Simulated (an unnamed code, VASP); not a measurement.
## KTaO3 in VASP and in the unnamed code

```
K Ta O
1.0
     4.01945    0.00000    0.00000
     0.00000    4.01945    0.00000
     0.00000    0.00000    3.70915
K Ta O
1 1 3
Direct
  0.50000 0.50000 0.50000
  0.00000 0.00000 0.00000
  0.50000 0.00000 0.00000
  0.00000 0.50000 0.00000
  0.00000 0.00000 0.50000
```

Alike in both runs: task single point; functional PBEsol; k mesh 8 × 8 × 8; occupations gaussian, width 0.05 eV; no spin polarisation.

```csv
,VASP,unnamed code
version,VASP 6.6.1,unnamed code
potentials or method,"VASP PAW PBE potentials, release 64 (K_sv, Ta_sv_GW, O)","scalar-relativistic, plane waves, PAW"
plane-wave cutoff (eV),700,520
valence electrons in the cell,40,40
```

|  | VASP | unnamed code | unnamed code less VASP |
| --- | --- | --- | --- |
| gap on the k mesh at the Fermi level (eV) | 2.08 | 2.09 | +0.008 |
| least direct gap on the mesh (eV) | 2.58 | 2.59 | +0.004 |
| pressure (GPa) | 16.0 | 15.5 | -0.45 |
| traceless stress, the component that is largest in VASP (GPa) | 28.48 | 28.05 | -0.430 |

VASP's potentials were made for PBE, not for PBEsol.

Spin-orbit coupling is off throughout.

How long it took:

|  | VASP | unnamed code |
| --- | --- | --- |
| wall time | not given | 22 s |
| run on | 1 core | 1 thread |
| processor | Intel Xeon 6975P-C (Granite Rapids) | Arm Neoverse N1 |
| launch command | `mpirun -np 1 vasp_std > vasp.out` | `dft run input.yaml --threads 1 --pin off --max-ram 2048MiB --backend cpu --events-out ev --progress --plain --runs-dir out` |

Each run was timed once on a shared host, so it is rough. A time includes anything else that the run computed. The unnamed code was a development build.
